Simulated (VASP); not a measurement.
# C: elastic constants with PBEsol

Crystal: C.

```
C
1.0
     0.00000    1.77045    1.77045
     1.77045    0.00000    1.77045
     1.77045    1.77045    0.00000
C
2
Direct
  0.50000 0.50000 0.50000
  0.75000 0.75000 0.75000
```

```
Program                   : VASP 6.6.1
Task                      : elastic constants
Functional                : PBEsol
Potentials or basis       : VASP PAW PBE potentials, release 64 (C)
Cutoff                    : 600 eV
k mesh                    : 12 × 12 × 12
Occupations               : gaussian, width 0.01 eV
Spin                      : no spin polarisation
Dipole correction         : no
Ions in elastic constants : relaxed
Further INCAR settings    : ALGO = Normal; EDIFF = 1e-08; NBANDS = 11; IBRION = 6; POTIM = 0.015; NSW = 1; ISIF = 3
```

* Elastic constants C11, C12, C44: 1096, 156, 590 GPa
* Voigt bulk modulus: 469 GPa
* Highest phonon frequency at Γ: 1324 cm⁻¹

Phonon frequencies in cm⁻¹ (negative: imaginary):
```
              q point           frequencies
(0.000, 0.000, 0.000)  0 0 0 1324 1324 1324
```

Elastic tensor in Voigt notation (GPa, in the Cartesian axes of the cell as first typed):
```
1096  156  156    0    0    0
 156 1096  156    0    0    0
 156  156 1096    0    0    0
   0    0    0  590    0    0
   0    0    0    0  590    0
   0    0    0    0    0  590
```

Clamped-ion elastic tensor (GPa):
```
1096  156  156    0    0    0
 156 1096  156    0    0    0
 156  156 1096    0    0    0
   0    0    0  598    0    0
   0    0    0    0  598    0
   0    0    0    0    0  598
```

It took 6.3 min on 1 thread of Intel Xeon 8259CL, on a shared host, peak memory 0.22 GiB.

On the elastic constants: the cell is under a pressure of 5.5 GPa, the mean of the first three numbers on the first "in kB" line of OUTCAR. VASP's IBRION = 6 tables leave the pressure out of the nine constants of the upper-left block (C11, C12, …, C33). This is a convention, and it matters only for a stressed cell: the moduli and the test of stability need the slopes of stress against strain, which include it. So 5.5 GPa was added to those nine, and the others, such as C44, are unchanged. That makes C11 1096 GPa in place of 1090, and the Voigt bulk modulus 469 GPa in place of 464.

Caveat: the cell is under stress, which shifts elastic constants; the PAW data sets were made with another functional, which shifts forces and pressure a little.
